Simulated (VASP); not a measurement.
Wanted: the native input for a VASP 6.6.1 run.

| Property | Result |
| --- | --- |
| Task | single point |
| Functional | PBEsol |
| Potentials or basis | VASP PAW PBE potentials, release 64 (C) |
| Cutoff | 600 eV |
| k mesh | 11 × 11 × 4 |
| Occupations | methfessel-paxton, width 0.1 eV |
| Spin | no spin polarisation |
| Dipole correction | no |
| Further INCAR settings | ALGO = Normal; EDIFF = 1e-06; NBANDS = 16 |

The structure of C lies in POSCAR:

```
C
1.0
    2.5263385308      0.0000000000      0.0000000000
   -1.2631692654      2.1878705362      0.0000000000
    0.0000000000      0.0000000000      6.9448739368
C
4
Direct
    0.0000000000      0.0000000000      0.0000000000
    0.0000000000      0.0000000000      0.5000000000
    0.3333333333      0.6666666667      0.0050000000
    0.6666666667      0.3333333333      0.5050000000
```

These files were run (other wordings do the same):

INCAR

```
PREC = Accurate
ENCUT = 600
EDIFF = 1E-6
ISMEAR = 1
SIGMA = 0.1
LREAL = F
LASPH = T
NELM = 120
ALGO = Normal
ISIF = 2
LWAVE = F
LCHARG = F
GGA = PS
NBANDS = 16
GGA_COMPAT = F
```

KPOINTS

```
regular mesh
0
Gamma
  11 11 4
```

Potentials or basis: VASP PAW PBE potentials, release 64 (C).

Command:

```bash
$ cat potpaw_PBE.64/C/POTCAR > POTCAR
$ mpirun -np 1 vasp_std > vasp.out
```

Results of the run:

* Pressure: -19.3 GPa
* Largest force: 0.582 eV/Å

Caveat: the stress differs along the axes, from -29 to 0 GPa; this functional lacks dispersion, which binds layers or chains, so the pressure and a relaxed spacing across them are unreliable; the PAW data sets were made with another functional, which shifts forces and pressure a little.

It took 30 s on 1 thread of AMD EPYC 7R43 64-Core Processor (Zen 3), with other jobs on the host, peak memory 0.13 GiB.
